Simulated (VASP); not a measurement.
# Cd (Fm-3m) in VASP: further runs

Cd is run at these levels: PBE; tasks: single point, relaxation of cell and atoms.

All numbers are computed with VASP 6.6.1; they aren't measurements. Logs are shortened: lines on timing, memory, paths and dates and some standing lists are left out, and cuts for length are marked.

## Step 1: The cell of the first run

Symmetry: Fm-3m, No. 225, cubic system. Conventional cell: a = 4.587 Å, b = 4.587 Å, c = 4.587 Å, α = 90.00°, β = 90.00°, γ = 90.00°. Cd (site symmetry m-3m) has 12 Cd at 3.24 Å within 4.3 Å.

This isn't the form of Cd at room conditions, which is hcp.

## Step 2: Single point, PBE (24.13 Å³/atom)

INCAR reads:

```
SYSTEM = Cd
  PREC = Accurate
  ENCUT = 520
  EDIFF = 1E-6
  ISMEAR = -1
  SIGMA = 0.03
  LREAL = .FALSE.
  LASPH = .TRUE.
  NELM = 60
  ALGO = Normal
  ISIF = 2
  LWAVE = .FALSE.
  LCHARG = .FALSE.
  GGA = PE
  NBANDS = 12
```

KPOINTS reads:

```
Automatic mesh
0
G
  14 14 14
  0 0 0
```

POSCAR reads:

```
Cd
1.0
    0.0000000000      2.2936440592      2.2936440592
    2.2936440592      0.0000000000      2.2936440592
    2.2936440592      2.2936440592      0.0000000000
Cd
1
Direct
    0.0000000000      0.0000000000      0.0000000000
```

Potentials or basis: VASP PAW PBE potentials, release 64 (Cd).

Run with:

```sh
$ cat potpaw_PBE.64/Cd/POTCAR > POTCAR
$ mpirun -np 1 vasp_std > vasp.out
```

OUTCAR:

```text
SYSTEM = Cd
   PREC = Accurate
   ENCUT = 520
   EDIFF = 1E-6
   ISMEAR = -1
   LREAL = .FALSE.
   LASPH = .TRUE.
   NELM = 60
   ISIF = 2
   GGA = PE

 ion  position               nearest neighbor table
   1  0.000  0.000  0.000-

  LATTYP: Found a face centered cubic cell.
 ALAT       =     4.5872881184

  Lattice vectors:

 A1 = (   0.0000000000,   2.2936440592,   2.2936440592)
 A2 = (   2.2936440592,   0.0000000000,   2.2936440592)
 A3 = (   2.2936440592,   2.2936440592,   0.0000000000)

Analysis of symmetry for initial positions (statically):
=====================================================================
 Subroutine PRICEL returns:
 Original cell was already a primitive cell.

 Routine SETGRP: Setting up the symmetry group for a
 face centered cubic supercell.

 Subroutine GETGRP returns: Found 48 space group operations
 (whereof 48 operations were pure point group operations)
 out of a pool of 48 trial point group operations.

The static configuration has the point symmetry O_h .

Analysis of symmetry for dynamics (positions and initial velocities):
=====================================================================
 Subroutine PRICEL returns:
 Original cell was already a primitive cell.

 Routine SETGRP: Setting up the symmetry group for a
 face centered cubic supercell.

 Subroutine GETGRP returns: Found 48 space group operations
 (whereof 48 operations were pure point group operations)
 out of a pool of 48 trial point group operations.

The dynamic configuration has the point symmetry O_h .

 Subroutine INISYM returns: Found 48 space group operations
 (whereof 48 operations are pure point group operations),
 and found     1 'primitive' translations

----------------------------------------------------------------------------------------

                                     Primitive cell

  volume of cell :      24.1328

  direct lattice vectors                    reciprocal lattice vectors
     0.000000000  2.293644059  2.293644059    -0.217993720  0.217993720  0.217993720
     2.293644059  0.000000000  2.293644059     0.217993720 -0.217993720  0.217993720
     2.293644059  2.293644059  0.000000000     0.217993720  0.217993720 -0.217993720

  length of vectors
     3.243702536  3.243702536  3.243702536     0.377576198  0.377576198  0.377576198

  position of ions in fractional coordinates (direct lattice)
     0.000000000  0.000000000  0.000000000

  ion indices of the primitive-cell ions
   primitive index   ion index
                 1           1

----------------------------------------------------------------------------------------

 KPOINTS: Automatic mesh

Automatic generation of k-mesh.
 Grid dimensions read from file:
 generate k-points for:   14   14   14

 Generating k-lattice:

  Cartesian coordinates                     Fractional coordinates (reciprocal lattice)
    -0.015570980  0.015570980  0.015570980     0.071428571  0.000000000  0.000000000
     0.015570980 -0.015570980  0.015570980     0.000000000  0.071428571  0.000000000
     0.015570980  0.015570980 -0.015570980     0.000000000  0.000000000  0.071428571

  Length of vectors
     0.026969728  0.026969728  0.026969728

  Shift w.r.t. Gamma in fractional coordinates (k-lattice)
     0.000000000  0.000000000  0.000000000

 Subroutine IBZKPT returns following result:
 ===========================================

 Found    104 irreducible k-points:

 Following reciprocal coordinates:
            Coordinates               Weight
  0.000000  0.000000  0.000000      1.000000
  0.071429  0.000000  0.000000      8.000000
  0.142857  0.000000  0.000000      8.000000
  0.214286  0.000000  0.000000      8.000000
  0.285714  0.000000  0.000000      8.000000
  0.357143  0.000000  0.000000      8.000000
[... 16 lines left out ...]
  0.214286  0.142857  0.000000     24.000000
  0.285714  0.142857  0.000000     24.000000
 [... further k-points ...]
   k-points           NKPTS =    104   k-points in BZ     NKDIM =    104   number of bands    NBANDS=     12
   number of dos      NEDOS =    301   number of ions     NIONS =      1
   total plane-waves  NPLWV =  13824
   dimension x,y,z NGX =    24 NGY =   24 NGZ =   24
   dimension x,y,z NGXF=    48 NGYF=   48 NGZF=   48
   ions per type =               1
   NGX,Y,Z   is equivalent  to a cutoff of  12.30, 12.30, 12.30 a.u.
   NGXF,Y,Z  is equivalent  to a cutoff of  24.60, 24.60, 24.60 a.u.
 SYSTEM =  Cd
   PREC   = accura    normal or accurate (medium, high low for compatibility)
   ISTART =      0    job   : 0-new  1-cont  2-samecut
   ICHARG =      2    charge: 1-file 2-atom 10-const
   ISPIN  =      1    spin polarized calculation?
   LNONCOLLINEAR =      F non collinear calculations
   LSORBIT =      F    spin-orbit coupling
   LASPH  =      T    aspherical Exc in radial PAW
   ENCUT  =  520.0 eV  38.22 Ry    6.18 a.u.   6.03  6.03  6.03*2*pi/ulx,y,z
   NELM   =     60;   NELMIN=  2; NELMDL= -5     # of ELM steps
   EDIFF  = 0.1E-05   stopping-criterion for ELM
   LREAL  =      F    real-space projection
   EDIFFG = 0.1E-04   stopping-criterion for IOM
   NSW    =      0    number of steps for IOM
   IBRION =     -1    ionic relax: 0-MD 1-quasi-New 2-CG
   NFREE  =      0    steps in history (QN), initial steepest desc. (CG)
   ISIF   =      2    stress and relaxation
   ISYM   =      2    0-nonsym 1-usesym 2-fastsym
   POTIM  = 0.5000    time-step for ionic-motion
   TEBEG  =    0.0;   TEEND  =   0.0 temperature during run
   PSTRESS=    0.0 pullay stress
   NELECT =      12.0000    total number of electrons
   NUPDOWN=      -1.0000    fix difference up-down
   EMIN   =  10.00;   EMAX   =-10.00  energy-range for DOS
   EFERMI =   0.00;   METHOD = LEGACY
   ISMEAR =    -1;   SIGMA  =   0.03  broadening in eV -4-tet -1-fermi 0-gaus
   EFERMI_NEDOS =   21; number of points for ismear=-14 and -15
   IALGO  =     38    algorithm
   IMIX   =      4    mixing-type and parameters
     AMIX     =   0.40;   BMIX     =  1.00
     AMIX_MAG =   1.60;   BMIX_MAG =  1.00
  volume/ion in A,a.u.               =      24.13       162.86
  Fermi-wavevector in a.u.,A,eV,Ry     =   1.296978  2.450933 22.887061  1.682152
  Thomas-Fermi vector in A             =   2.428400
   LORBIT       =      0    0 simple, 1 ext, 2 COOP (PROOUT), +10 PAW based schemes
   GGA     = PE    functional components
[... 5 lines left out ...]
 non-spin polarized calculation
  energy-cutoff  :      520.00
  volume of cell :       24.13
 maximum number of plane-waves:       663
   NGX = 13   NGY = 13   NGZ = 13

 number of electron      12.0000006 magnetization

 Free energy of the ion-electron system (eV)
  ---------------------------------------------------
  ext. energy  EPLUGINS =         0.00000000
  ---------------------------------------------------
  free energy    TOTEN  =        -0.73923362 eV

  energy without entropy =       -0.73868930  energy(sigma->0) =       -0.73896146

 E-fermi :   2.1088     XC(G=0): -10.4663

 val. band max:        2.0695174691   @ k =  -0.4286   0.4286   0.0000
 cond. band min:       2.1166056190   @ k =   0.5000   0.1429   0.0000
 fundamental gap:      0.0470881499
 Fermi energy:         2.1088043798

 k-point     1 :       0.0000    0.0000    0.0000
  band No.  band energies     occupation
      1      -6.7468      2.00000
      2      -6.7468      2.00000
      3      -6.7468      2.00000
      4      -6.3839      2.00000
      5      -6.3839      2.00000
      6      -5.9254      2.00000
      7      15.6770      0.00000
      8      16.1039      0.00000
      9      16.1039      0.00000
     10      16.1039      0.00000
     11      19.3491      0.00000
     12      19.3491      0.00000

 k-point     2 :       0.0714    0.0000    0.0000
  band No.  band energies     occupation
      1      -6.7566      2.00000
      2      -6.7295      2.00000
      3      -6.7295      2.00000
      4      -6.3877      2.00000
      5      -6.3877      2.00000
      6      -5.8026      2.00000
      7      14.3724      0.00000
      8      15.7721      0.00000
      9      15.8908      0.00000
     10      15.8908      0.00000
     11      19.7191      0.00000
     12      19.7191      0.00000

 k-point     3 :       0.1429    0.0000    0.0000
  band No.  band energies     occupation
      1      -6.7972      2.00000
      2      -6.6899      2.00000
      3      -6.6899      2.00000
      4      -6.3884      2.00000
      5      -6.3884      2.00000
      6      -5.4193      2.00000
      7      11.7986      0.00000
      8      15.4308      0.00000
      9      15.4308      0.00000
     10      15.7459      0.00000
     11      19.7763      0.00000
     12      20.5623      0.00000
[... 286 lines left out ...]
 k-point    23 :       0.2143    0.1429    0.0000
  band No.  band energies     occupation
      1      -6.8850      2.00000
      2      -6.5933      2.00000
      3      -6.5693      2.00000
      4      -6.5604      2.00000
      5      -6.2977      2.00000
      6      -4.7672      2.00000
      7      11.2369      0.00000
      8      12.7038      0.00000
      9      14.0808      0.00000
     10      15.3306      0.00000
     11      15.7246      0.00000
     12      21.7241      0.00000

 k-point    24 :       0.2857    0.1429    0.0000
  band No.  band energies     occupation
      1      -6.9229      2.00000
      2      -6.6445      2.00000
      3      -6.5501      2.00000
      4      -6.5191      2.00000
      5      -6.2322      2.00000
      6      -4.0154      2.00000
      7       8.7244      0.00000
      8      12.1815      0.00000
      9      13.6204      0.00000
     10      14.2916      0.00000
     11      17.0727      0.00000
     12      21.3150      0.00000

 [... further k-points ...]

------------------------ aborting loop because EDIFF is reached ----------------------------------------

  FORCE on cell =-STRESS in cart. coord.  units (eV):
  Direction    XX          YY          ZZ          XY          YZ          ZX
  --------------------------------------------------------------------------------------
  -------------------------------------------------------------------------------------
  Total       -0.2967269     -0.2967269     -0.2967269     -0.0000000      0.0000000      0.0000000
  in kB      -19.6996936    -19.6996936    -19.6996936     -0.0000000      0.0000000      0.0000000
  external PRESSURE =     -19.6996936 kB  Pullay stress =       0.0000000 kB

 VOLUME and BASIS-vectors are now :
 -----------------------------------------------------------------------------
  energy-cutoff  :      520.00
  volume of cell :       24.13
      direct lattice vectors                 reciprocal lattice vectors
     0.000000000  2.293644059  2.293644059    -0.217993720  0.217993720  0.217993720
     2.293644059  0.000000000  2.293644059     0.217993720 -0.217993720  0.217993720
     2.293644059  2.293644059  0.000000000     0.217993720  0.217993720 -0.217993720

 POSITION                                       TOTAL-FORCE (eV/Angst)
 -----------------------------------------------------------------------------------
      0.00000      0.00000      0.00000         0.000000      0.000000      0.000000
 -----------------------------------------------------------------------------------
    total drift:                                0.000000     -0.000000     -0.000000

  FREE ENERGIE OF THE ION-ELECTRON SYSTEM (eV)
  ---------------------------------------------------
  free  energy   TOTEN  =        -0.7392336241 eV

  energy  without entropy=       -0.7386892981  energy(sigma->0) =       -0.73896146
```

Wall time 29 s (1 thread of AMD EPYC 7R13, shared host); peak memory 0.13 GiB.

Results:

```yaml
Free_energy: -0.7392 eV
Pressure: -2.0 GPa
Band_gap_on_the_k_mesh: zero (bands 6 and 7 overlap by 2.87 eV)
```

## Step 3: Relaxation of cell and atoms, PBE

This run uses another cell than the first one, of 17.41 Å³/atom.

INCAR reads:

```
PREC = Accurate
ENCUT = 600
EDIFF = 1E-6
ISMEAR = -1
SIGMA = 0.03
LREAL = F
LASPH = T
NELM = 60
ALGO = Normal
ISIF = 3
LWAVE = F
LCHARG = F
GGA = PE
IBRION = 2
NSW = 100
EDIFFG = -0.005
```

KPOINTS reads:

```
Automatic mesh
0
Gamma
  14 14 14
```

POSCAR reads:

```
Cd
1.0
    0.0000000000      2.0572756572      2.0572756572
    2.0572756572      0.0000000000      2.0572756572
    2.0572756572      2.0572756572      0.0000000000
Cd
1
Direct
    0.0000000000      0.0000000000      0.0000000000
```

Potentials or basis: VASP PAW PBE potentials, release 64 (Cd).

Run with:

```sh
$ cat potpaw_PBE.64/Cd/POTCAR > POTCAR
$ mpirun -np 1 vasp_std > vasp.out
```

It took 93 s on 1 thread of AMD EPYC 7R13 (Zen 3), shared host; peak memory 0.13 GiB.

It converged, with:

- Free energy: -0.7451 eV
- Relaxed volume: 22.88 Å³/atom
- Relaxed cell: a = 3.187 Å, b = 3.187 Å, c = 3.187 Å, α = 60.00°, β = 60.00°, γ = 60.00°
- Space group after relaxing (to 0.1 Å): Fm-3m (No. 225)
- Energy gained by relaxing: 330.4 meV/atom
- Ionic steps: 20
- Pressure after relaxing: 0.0 GPa
- Band gap on the k mesh: zero (bands 6 and 7 overlap by 2.79 eV)

The path:
```tsv
step	energy change (eV)	largest force (eV/Å)	pressure (GPa)	volume (Å³)
1	0.0000	0.0000	26.00	17.41
2	-0.2969	0.0000	-3.58	25.55
3	-0.3302	0.0000	0.39	22.69
4	-0.3304	0.0000	-0.07	22.94
5	-0.3304	0.0000	0.14	22.82
6	-0.3304	0.0000	0.15	22.82
7	-0.3304	0.0000	0.16	22.82
8	-0.3304	0.0000	0.14	22.82
9	-0.3304	0.0000	0.14	22.82
10	-0.3304	0.0000	0.14	22.82
11	-0.3304	0.0000	0.14	22.82
12	-0.3304	0.0000	0.14	22.82
13	-0.3304	0.0000	0.14	22.82
14	-0.3304	0.0000	0.14	22.82
15	-0.3304	0.0000	0.15	22.82
16	-0.3304	0.0000	0.17	22.82
17	-0.3304	0.0000	0.11	22.83
18	-0.3304	0.0000	0.12	22.83
19	-0.3304	0.0000	0.07	22.85
20	-0.3304	0.0000	0.02	22.88
```

Final structure:
```cif
data_structure
_symmetry_space_group_name_H-M 'P 1'
_symmetry_Int_Tables_number 1
_cell_length_a 3.1866
_cell_length_b 3.1866
_cell_length_c 3.1866
_cell_angle_alpha 60.000
_cell_angle_beta 60.000
_cell_angle_gamma 60.000
_cell_volume 22.88
loop_
_atom_site_label
_atom_site_type_symbol
_atom_site_fract_x
_atom_site_fract_y
_atom_site_fract_z
_atom_site_occupancy
Cd1 Cd 0.00000 0.00000 0.00000 1
```

Levels at points of the mesh, in eV from the Fermi level:
| k point | band 2 | band 3 | band 4 | band 5 | band 6 | band 7 | band 8 | band 9 | band 10 |
| --- | --- | --- | --- | --- | --- | --- | --- | --- | --- |
| (0.00, 0.00, 0.00) | -8.98 | -8.98 | -8.57 | -8.57 | -8.41 | 13.76 | 14.52 | 14.52 | 14.52 |
| (0.50, 0.00, 0.00) | -8.98 | -8.98 | -8.24 | -8.24 | -2.10 | -1.36 | 12.16 | 12.16 | 12.88 |
| (0.50, 0.50, 0.00) | -9.48 | -8.26 | -8.15 | -8.15 | -0.65 | 1.25 | 6.66 | 6.66 | 10.76 |

Caveat: the volume moved by over 15 % at a fixed basis, so the end points are rough.

The gap in the log of VASP goes by the Fermi energy; the results here count the filled bands.